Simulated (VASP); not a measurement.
# Zn7Cu (P1) in VASP: notebook

Runs on Zn7Cu. Level: PBE. Tasks: single point.

All numbers are computed with VASP 6.6.1; they aren't measurements. Logs are shortened: lines on timing, memory, paths and dates and some standing lists are left out, and cuts for length are marked.

## 1. The cell of the first run

The typed cell holds 16 atoms: a = 6.367 Å, b = 5.930 Å, c = 6.127 Å, α = 90.10°, β = 94.27°, γ = 94.39°.

## 2. Single point, PBE

Input file INCAR:

```
  PREC = Accurate
  ENCUT = 520
  EDIFF = 1E-6
  ISMEAR = 0
  SIGMA = 0.1
  LREAL = Auto
  LASPH = T
  NELM = 60
  ALGO = Fast
  ISIF = 2
  LWAVE = F
  LCHARG = F
  GGA = PE
  ISYM = 0
  NBANDS = 109
```

Input file KPOINTS:

```
Automatic mesh
0
Gamma
  2 2 2
  0.5 0.5 0.5
```

Input file POSCAR:

```
Zn7Cu
1.0
    6.3587781179     -0.2352399202     -0.2327218239
   -0.2352399202      5.9248984802     -0.0099352927
   -0.2327218239     -0.0099352927      6.1225596564
Cu Zn
2 14
Direct
    0.9534821606      0.5183470876      0.5393534879
    0.7046723601      0.7612336121      0.7886281408
    1.0385961477     -0.0073783146      0.9665399609
    0.4637308960      1.0047013703      0.0332171413
    0.0296741494      0.5085570335      0.9550957241
    0.9606575507     -0.0125269924      0.5401725983
    0.2027577261      0.2701731452      0.2895165508
    0.4681044082      0.4997463249      0.0331223232
    0.5383509943     -0.0064572466      0.4636775686
    0.7944144983      0.2443876622      0.2193601808
    0.2115494739      0.7472782424      0.2865226824
    0.2781215010      0.2541839256      0.7131919705
    0.5502472385      0.4930714350      0.4670636996
    0.7909442263      0.7424624769      0.2091014490
    0.7188495778      0.2482687823      0.7827981510
    0.2941823194      0.7371760442      0.7107086950
```

Potentials or basis: VASP PAW PBE potentials, release 64 (Cu, Zn).

Command:

```bash
> cat potpaw_PBE.64/Cu/POTCAR potpaw_PBE.64/Zn/POTCAR > POTCAR
> mpirun -np 1 vasp_std > vasp.out
```

OUTCAR:

```text
PREC = Accurate
   ENCUT = 520
   EDIFF = 1E-6
   ISMEAR = 0
   LREAL = Auto
   LASPH = T
   NELM = 60
   ISIF = 2
   GGA = PE
   ISYM = 0

 ion  position               nearest neighbor table
   1  0.953  0.518  0.539-   5 2.56  13 2.57  16 2.59  14 2.62  10 2.64  11 2.64  15 2.64   2 2.76
                             6 2.78   7 2.78  12 2.83
   2  0.705  0.761  0.789-  14 2.60   3 2.61   6 2.61  16 2.61  13 2.62   9 2.63   8 2.63   4 2.71
                             1 2.76   5 2.78  15 2.88
   3  0.039  0.993  0.967-   2 2.61   6 2.62  14 2.63  11 2.67   7 2.67  12 2.67   4 2.70  10 2.78
                            15 2.80  16 2.85   5 2.87
   4  0.464  0.005  0.033-  10 2.63  16 2.64   9 2.65  15 2.66   3 2.70  11 2.71   2 2.71  12 2.71
                            14 2.84   7 2.91   8 2.93   8 3.00
   5  0.030  0.509  0.955-   1 2.56  15 2.57  11 2.62  16 2.64  14 2.71   7 2.71  10 2.71  12 2.77
                             2 2.78   8 2.80   3 2.87
   6  0.961  0.987  0.540-   2 2.61  14 2.61   3 2.62  12 2.63  10 2.69   9 2.70   7 2.74  15 2.77
                            11 2.78   1 2.78  16 2.82
   7  0.203  0.270  0.290-  10 2.60  12 2.61  13 2.65   3 2.67   8 2.69   5 2.71   6 2.74   1 2.78
                            11 2.83   4 2.91   9 2.93
   8  0.468  0.500  0.033-  14 2.58  12 2.61   2 2.63  16 2.65  13 2.67   7 2.69  15 2.80   5 2.80
                            11 2.82  10 2.84   4 2.93   4 3.00
   9  0.538  0.994  0.464-  15 2.61  11 2.61   2 2.63   4 2.65  16 2.65  10 2.67   6 2.70  14 2.82
                            12 2.87   7 2.93  13 2.96  13 2.97
  10  0.794  0.244  0.219-   7 2.60   4 2.63   1 2.64   9 2.67  15 2.68   6 2.69   5 2.71  13 2.75
                             3 2.78   8 2.84  14 2.96  14 2.98
  11  0.212  0.747  0.287-   9 2.61  16 2.61   5 2.62   1 2.64   3 2.67  14 2.68   4 2.71   6 2.78
                             8 2.82   7 2.83  13 2.88
  12  0.278  0.254  0.713-   8 2.61   7 2.61   6 2.63   3 2.67  13 2.70   4 2.71   5 2.77  15 2.81
                             1 2.83  16 2.86   9 2.87
  13  0.550  0.493  0.467-   1 2.57   2 2.62  15 2.63   7 2.65  14 2.66   8 2.67  12 2.70  10 2.75
                            16 2.77  11 2.88   9 2.96   9 2.97
  14  0.791  0.742  0.209-   8 2.58   2 2.60   6 2.61   1 2.62   3 2.63  13 2.66  11 2.68   5 2.71
                             9 2.82   4 2.84  10 2.96  10 2.98
  15  0.719  0.248  0.783-   5 2.57   9 2.61  13 2.63   1 2.64   4 2.66  10 2.68   6 2.77   8 2.80
                             3 2.80  12 2.81   2 2.88
  16  0.294  0.737  0.711-   1 2.59   2 2.61  11 2.61   5 2.64   4 2.64   9 2.65   8 2.65  13 2.77
                             6 2.82   3 2.85  12 2.86

IMPORTANT INFORMATION: All symmetrisations will be switched off!
NOSYMM: (Re-)initialisation of all symmetry stuff for point group C_1.

----------------------------------------------------------------------------------------

                                     Primitive cell

  volume of cell :     230.0067

  direct lattice vectors                    reciprocal lattice vectors
     6.358778118 -0.235239920 -0.232721824     0.157714718  0.006271915  0.006005000
    -0.235239920  5.924898480 -0.009935293     0.006271915  0.169029141  0.000512688
    -0.232721824 -0.009935293  6.122559656     0.006005000  0.000512688  0.163559466

  length of vectors
     6.367382227  5.929574903  6.126989057     0.157953567  0.169146239  0.163670467

  position of ions in fractional coordinates (direct lattice)
     0.953482161  0.518347088  0.539353488
     0.704672360  0.761233612  0.788628141
     0.038596148  0.992621685  0.966539961
     0.463730896  0.004701370  0.033217141
     0.029674149  0.508557033  0.955095724
     0.960657551  0.987473008  0.540172598
[... 8 lines left out ...]
     0.718849578  0.248268782  0.782798151
     0.294182319  0.737176044  0.710708695

  ion indices of the primitive-cell ions
   primitive index   ion index
                 1           1
                 2           2
                 3           3
                 4           4
                 5           5
                 6           6
[... 8 lines left out ...]
                15          15
                16          16

----------------------------------------------------------------------------------------

 KPOINTS: Automatic mesh

Automatic generation of k-mesh.
 Grid dimensions read from file:
 generate k-points for:    2    2    2

 Generating k-lattice:

  Cartesian coordinates                     Fractional coordinates (reciprocal lattice)
     0.078857359  0.003135957  0.003002500     0.500000000  0.000000000  0.000000000
     0.003135957  0.084514570  0.000256344    -0.000000000  0.500000000  0.000000000
     0.003002500  0.000256344  0.081779733     0.000000000  0.000000000  0.500000000

  Length of vectors
     0.078976783  0.084573119  0.081835234

  Shift w.r.t. Gamma in fractional coordinates (k-lattice)
     0.500000000  0.500000000  0.500000000

 Subroutine IBZKPT returns following result:
 ===========================================

 Found      4 irreducible k-points:

 Following reciprocal coordinates:
            Coordinates               Weight
  0.250000  0.250000  0.250000      2.000000
 -0.250000  0.250000  0.250000      2.000000
  0.250000 -0.250000  0.250000      2.000000
 -0.250000 -0.250000  0.250000      2.000000
   k-points           NKPTS =      4   k-points in BZ     NKDIM =      4   number of bands    NBANDS=    109
   number of dos      NEDOS =    301   number of ions     NIONS =     16
   total plane-waves  NPLWV = 110592
   dimension x,y,z NGX =    48 NGY =   48 NGZ =   48
   dimension x,y,z NGXF=    96 NGYF=   96 NGZF=   96
   ions per type =               2  14
   NGX,Y,Z   is equivalent  to a cutoff of  12.53, 13.46, 13.02 a.u.
   NGXF,Y,Z  is equivalent  to a cutoff of  25.06, 26.92, 26.05 a.u.
 SYSTEM =  unknown system
   PREC   = accura    normal or accurate (medium, high low for compatibility)
   ISTART =      0    job   : 0-new  1-cont  2-samecut
   ICHARG =      2    charge: 1-file 2-atom 10-const
   ISPIN  =      1    spin polarized calculation?
   LNONCOLLINEAR =      F non collinear calculations
   LSORBIT =      F    spin-orbit coupling
   LASPH  =      T    aspherical Exc in radial PAW
   ENCUT  =  520.0 eV  38.22 Ry    6.18 a.u.  11.84 11.03 11.39*2*pi/ulx,y,z
   NELM   =     60;   NELMIN=  2; NELMDL= -5     # of ELM steps
   EDIFF  = 0.1E-05   stopping-criterion for ELM
   LREAL  =      T    real-space projection
   EDIFFG = 0.1E-04   stopping-criterion for IOM
   NSW    =      0    number of steps for IOM
   IBRION =     -1    ionic relax: 0-MD 1-quasi-New 2-CG
   NFREE  =      0    steps in history (QN), initial steepest desc. (CG)
   ISIF   =      2    stress and relaxation
   ISYM   =      0    0-nonsym 1-usesym 2-fastsym
   POTIM  = 0.5000    time-step for ionic-motion
   TEBEG  =    0.0;   TEEND  =   0.0 temperature during run
   PSTRESS=    0.0 pullay stress
   NELECT =     190.0000    total number of electrons
   NUPDOWN=      -1.0000    fix difference up-down
   EMIN   =  10.00;   EMAX   =-10.00  energy-range for DOS
   EFERMI =   0.00;   METHOD = LEGACY
   ISMEAR =     0;   SIGMA  =   0.10  broadening in eV -4-tet -1-fermi 0-gaus
   EFERMI_NEDOS =   21; number of points for ismear=-14 and -15
   IALGO  =     68    algorithm
   IMIX   =      4    mixing-type and parameters
     AMIX     =   0.40;   BMIX     =  1.00
     AMIX_MAG =   1.60;   BMIX_MAG =  1.00
  volume/ion in A,a.u.               =      14.38        97.01
  Fermi-wavevector in a.u.,A,eV,Ry     =   1.536075  2.902762 32.103320  2.359527
  Thomas-Fermi vector in A             =   2.642775
   LORBIT       =      0    0 simple, 1 ext, 2 COOP (PROOUT), +10 PAW based schemes
   GGA     = PE    functional components
   LHFCALC =     F    Hartree Fock is set to
   AEXX    =    0.0000 exact exchange contribution
   IVDW    =     0    specifies the selected vdW correction
   LEPSILON=     F    determine dielectric tensor
   LRPA    =     F    only Hartree local field effects (RPA)
 non-spin polarized calculation
 RMM-DIIS sequential band-by-band and
 Gauss-broadening in eV      SIGMA  =   0.10
  energy-cutoff  :      520.00
  volume of cell :      230.01
 maximum number of plane-waves:      6198
   NGX = 23   NGY = 23   NGZ = 23

 number of electron     189.9999985 magnetization

 Free energy of the ion-electron system (eV)
  ---------------------------------------------------
  ext. energy  EPLUGINS =         0.00000000
  ---------------------------------------------------
  free energy    TOTEN  =       -23.62935069 eV

  energy without entropy =      -23.62934838  energy(sigma->0) =      -23.62934954

 E-fermi :   3.6800     XC(G=0): -11.8287

 val. band max:        3.3733133297   @ k =  -0.2500  -0.2500   0.2500
 cond. band min:       3.9867434318   @ k =   0.2500   0.2500   0.2500
 fundamental gap:      0.6134301021
 Fermi energy:         3.6800285441

 k-point     1 :       0.2500    0.2500    0.2500
  band No.  band energies     occupation
      1      -5.9304      2.00000
      2      -4.8056      2.00000
      3      -4.7435      2.00000
      4      -4.7023      2.00000
      5      -4.6594      2.00000
      6      -4.6102      2.00000
[... 99 lines left out ...]
    106       8.5091      0.00000
    107       8.7052      0.00000

 k-point     2 :      -0.2500    0.2500    0.2500
  band No.  band energies     occupation
      1      -6.0931      2.00000
      2      -4.6552      2.00000
      3      -4.6412      2.00000
      4      -4.5754      2.00000
      5      -4.5681      2.00000
      6      -4.5569      2.00000
[... 99 lines left out ...]
    106       7.7762      0.00000
    107       8.1065      0.00000

 k-point     3 :       0.2500   -0.2500    0.2500
  band No.  band energies     occupation
      1      -6.0212      2.00000
      2      -4.7430      2.00000
      3      -4.7061      2.00000
      4      -4.6721      2.00000
      5      -4.6550      2.00000
      6      -4.5775      2.00000
[... 99 lines left out ...]
    106       7.8263      0.00000
    107       8.0016      0.00000

 k-point     4 :      -0.2500   -0.2500    0.2500
  band No.  band energies     occupation
      1      -6.0133      2.00000
      2      -4.7756      2.00000
      3      -4.6893      2.00000
      4      -4.5736      2.00000
      5      -4.5659      2.00000
      6      -4.5477      2.00000
[... 99 lines left out ...]
    106       7.7604      0.00000
    107       7.8231      0.00000
 [bands above 107 left out]

------------------------ aborting loop because EDIFF is reached ----------------------------------------

  FORCE on cell =-STRESS in cart. coord.  units (eV):
  Direction    XX          YY          ZZ          XY          YZ          ZX
  --------------------------------------------------------------------------------------
  -------------------------------------------------------------------------------------
  Total        0.4512778      0.4028697      0.6435757      0.2987384     -0.0008892     -0.1724164
  in kB        3.1435042      2.8063033      4.4830101      2.0809471     -0.0061941     -1.2010154
  external PRESSURE =       3.4776058 kB  Pullay stress =       0.0000000 kB

 VOLUME and BASIS-vectors are now :
 -----------------------------------------------------------------------------
  energy-cutoff  :      520.00
  volume of cell :      230.01
      direct lattice vectors                 reciprocal lattice vectors
     6.358778118 -0.235239920 -0.232721824     0.157714718  0.006271915  0.006005000
    -0.235239920  5.924898480 -0.009935293     0.006271915  0.169029141  0.000512688
    -0.232721824 -0.009935293  6.122559656     0.006005000  0.000512688  0.163559466

 POSITION                                       TOTAL-FORCE (eV/Angst)
 -----------------------------------------------------------------------------------
      5.81553      2.84150      3.07518         0.000572     -0.008036     -0.001596
      4.11825      4.33663      4.65687        -0.002094     -0.008227      0.012335
     -0.21301      5.86250      5.89885         0.001455      0.000331     -0.004908
      2.93993     -0.08156      0.09541         0.009205     -0.008742      0.011032
     -0.15321      2.99668      5.83567        -0.002919     -0.009016      0.005410
      5.75061      5.61933      3.07386         0.007919      0.000722     -0.000902
[... 8 lines left out ...]
      4.33043      1.29409      4.62297        -0.004867      0.002203      0.002137
      1.53183      4.29143      4.27557         0.003712      0.015150      0.004438
 -----------------------------------------------------------------------------------
    total drift:                                0.001560     -0.000014     -0.000132

  FREE ENERGIE OF THE ION-ELECTRON SYSTEM (eV)
  ---------------------------------------------------
  free  energy   TOTEN  =       -23.6293506948 eV

  energy  without entropy=      -23.6293483785  energy(sigma->0) =      -23.62934954
```

Wall time 5.6 min (1 thread of Intel Xeon Platinum 8259CL at 2.50GHz (Skylake/Cascade Lake), shared host); peak memory 0.36 GiB.

Results:

```yaml
Free_energy: -23.6294 eV
Pressure: 0.3 GPa
Largest_force: 0.032 eV/Å
Band_gap_on_the_k_mesh: zero (bands 95 and 96 overlap by 0.99 eV)
```

Forces on the atoms (eV/Å):
```
Cu   0.001 -0.008 -0.002
Cu  -0.002 -0.008  0.012
Zn   0.001  0.000 -0.005
Zn   0.009 -0.009  0.011
Zn  -0.003 -0.009  0.005
Zn   0.008  0.001 -0.001
Zn   0.023 -0.005 -0.009
Zn   0.001  0.007  0.013
Zn  -0.002  0.003 -0.009
Zn  -0.023  0.013  0.007
Zn   0.012 -0.006 -0.002
Zn   0.006  0.001 -0.019
Zn   0.002 -0.004 -0.013
Zn  -0.031  0.007  0.002
Zn  -0.005  0.002  0.002
Zn   0.004  0.015  0.004
```

Caveat: the k points lie up to 0.53 Å⁻¹ apart, too coarse for converged energies and pressures of a metal.

## 3. Single point, PBE

Input file INCAR:

```
ALGO = Fast
EDIFF = 1E-6
ENCUT = 520
GGA = PE
ISIF = 2
ISMEAR = 0
ISYM = 0
LASPH = True
LCHARG = False
LREAL = Auto
LWAVE = False
NBANDS = 109
NELM = 80
PREC = Accurate
SIGMA = 0.1
```

KPOINTS is that of step 2.

Input file POSCAR:

```
Zn7Cu
1.0
    5.9259161757     -0.2311671840      0.0035706446
   -0.2311671840      6.3537250423      0.2423309857
    0.0035706446      0.2423309857      6.1258003285
Cu Zn
2 14
Direct
    0.5167164840      0.9529517675     -0.0398819663
    0.7567446443      0.7058449092      0.7110874121
   -0.0147082469      0.9605990514     -0.0404563263
    0.9927209976      0.5381818583      0.0363164490
    0.9924635914      0.0385846113      0.5344865972
    0.2668179773      0.2023571937      0.2101961369
    0.4928359999      0.5498327919      0.0336617568
    0.5077013167      0.0290407462      0.5450968686
    0.7458469631      0.2120448446      0.2134569682
   -0.0004199109      0.4649882563      0.4675814459
    0.2442907737      0.7926790645      0.2803691327
    0.2536120470      0.2783430804      0.7879784924
    0.4966052073      0.4674849806      0.4668259816
    0.7416446329      0.7899238886      0.2911896962
    0.7362256012      0.2948832242      0.7905234826
    0.2462342582      0.7179677596      0.7172181475
```

Potentials or basis: VASP PAW PBE potentials, release 64 (Cu, Zn).

Command:

```bash
> cat potpaw_PBE.64/Cu/POTCAR potpaw_PBE.64/Zn/POTCAR > POTCAR
> mpirun -np 1 vasp_std > vasp.out
```

OUTCAR:

```text
EDIFF = 1E-6
   ENCUT = 520
   GGA = PE
   ISIF = 2
   ISMEAR = 0
   ISYM = 0
   LASPH = True
   LREAL = Auto
   NELM = 80
   PREC = Accurate

 ion  position               nearest neighbor table
   1  0.517  0.953  0.960-   8 2.55   7 2.56  15 2.59  14 2.62  11 2.64  16 2.65   9 2.65   2 2.75
                             3 2.78   6 2.79  12 2.82
   2  0.757  0.706  0.711-  14 2.59   5 2.61   7 2.61   3 2.61  15 2.62  13 2.63   4 2.64  10 2.71
[... 638 lines left out ...]
  Total        0.4371052      0.6798782      0.7450822      0.1757573     -0.1753757      0.2277943
  in kB        3.0452588      4.7366288      5.1908969      1.2244801     -1.2218213      1.5870153
  external PRESSURE =       4.3242615 kB  Pullay stress =       0.0000000 kB

 VOLUME and BASIS-vectors are now :
 -----------------------------------------------------------------------------
  energy-cutoff  :      520.00
  volume of cell :      229.97
      direct lattice vectors                 reciprocal lattice vectors
     5.925916176 -0.231167184  0.003570645     0.168990839  0.006161436 -0.000342243
    -0.231167184  6.353725042  0.242330986     0.006161436  0.157850458 -0.006248009
     0.003570645  0.242330986  6.125800328    -0.000342243 -0.006248009  0.163491341

 POSITION                                       TOTAL-FORCE (eV/Angst)
 -----------------------------------------------------------------------------------
      2.84516      6.16801      6.11427        -0.003446      0.014979      0.027093
      4.32378      4.48213      4.52973         0.022259     -0.013198      0.008676
      5.62012      6.10814      6.11427         0.009814     -0.004324      0.019625
      5.75850      3.19878      0.35643        -0.005363      0.008798      0.006445
      5.87425      0.14525      3.28705        -0.017986      0.003115     -0.029290
      1.53511      1.27498      1.33761         0.019393      0.010057      0.036788
[... 8 lines left out ...]
      4.29747      1.89498      4.91668        -0.012433     -0.017516     -0.034314
      1.29575      4.67865      4.56840         0.017082      0.009322     -0.001681
 -----------------------------------------------------------------------------------
    total drift:                                0.002012      0.005050      0.003015

  FREE ENERGIE OF THE ION-ELECTRON SYSTEM (eV)
  ---------------------------------------------------
  free  energy   TOTEN  =       -23.6281585038 eV

  energy  without entropy=      -23.6281509394  energy(sigma->0) =      -23.62815472
```

OSZICAR:

```text
N       E                     dE             d eps       ncg     rms          rms(c)
DAV:   1     0.173259643269E+04    0.17326E+04   -0.85495E+04   872   0.283E+03
DAV:   2     0.228749236738E+03   -0.15038E+04   -0.14649E+04   872   0.641E+02
DAV:   3    -0.157851973952E+02   -0.24453E+03   -0.23543E+03   872   0.228E+02
[... 11 lines left out ...]
RMM:  15    -0.236281564243E+02   -0.17320E-05   -0.14095E-04   966   0.569E-02    0.101E-02
RMM:  16    -0.236281589008E+02   -0.24765E-05   -0.41619E-05   997   0.278E-02    0.468E-03
RMM:  17    -0.236281599538E+02   -0.10530E-05   -0.10353E-05   791   0.155E-02    0.837E-03
RMM:  18    -0.236281585254E+02    0.14284E-05   -0.48645E-06   649   0.133E-02    0.230E-03
RMM:  19    -0.236281585038E+02    0.21639E-07   -0.14077E-06   596   0.579E-03
   1 F= -.23628159E+02 E0= -.23628155E+02  d E =-.756439E-05
```

stdout:

```text
POSCAR found type information on POSCAR CuZn
 POSCAR found :  2 types and      16 ions
 scaLAPACK will be used
 LDA part: xc-table for (Slater+PW92), standard interpolation
 POSCAR, INCAR and KPOINTS ok, starting setup
 FFT: planning ... GRIDC
 FFT: planning ... GRID_SOFT
 FFT: planning ... GRID
 WAVECAR not read
 entering main loop
```

It took 4.1 min on 1 thread of Intel Xeon Platinum 8259CL at 2.50GHz (Skylake/Cascade Lake), shared host; peak memory 0.36 GiB.

What came out:

- Free energy: -23.6282 eV
- Pressure: 0.4 GPa
- Largest force: 0.043 eV/Å
- Band gap on the k mesh: zero (bands 95 and 96 overlap by 0.98 eV)

Forces on the atoms (eV/Å):
```
Cu  -0.003  0.015  0.027
Cu   0.022 -0.013  0.009
Zn   0.010 -0.004  0.020
Zn  -0.005  0.009  0.006
Zn  -0.018  0.003 -0.029
Zn   0.019  0.010  0.037
Zn  -0.025 -0.007  0.004
Zn  -0.019  0.018 -0.023
Zn  -0.016 -0.030  0.025
Zn   0.029 -0.004 -0.006
Zn  -0.003  0.012 -0.005
Zn  -0.017 -0.003 -0.013
Zn   0.014 -0.009 -0.005
Zn   0.008  0.012 -0.010
Zn  -0.012 -0.018 -0.034
Zn   0.017  0.009 -0.002
```

Stress tensor (GPa, compression positive):
```
 0.30  0.12  0.16
 0.12  0.47 -0.12
 0.16 -0.12  0.52
```

Caveat: the k points lie up to 0.53 Å⁻¹ apart, too coarse for converged energies and pressures of a metal.

The gap in the log of VASP goes by the Fermi energy; the results here count the filled bands.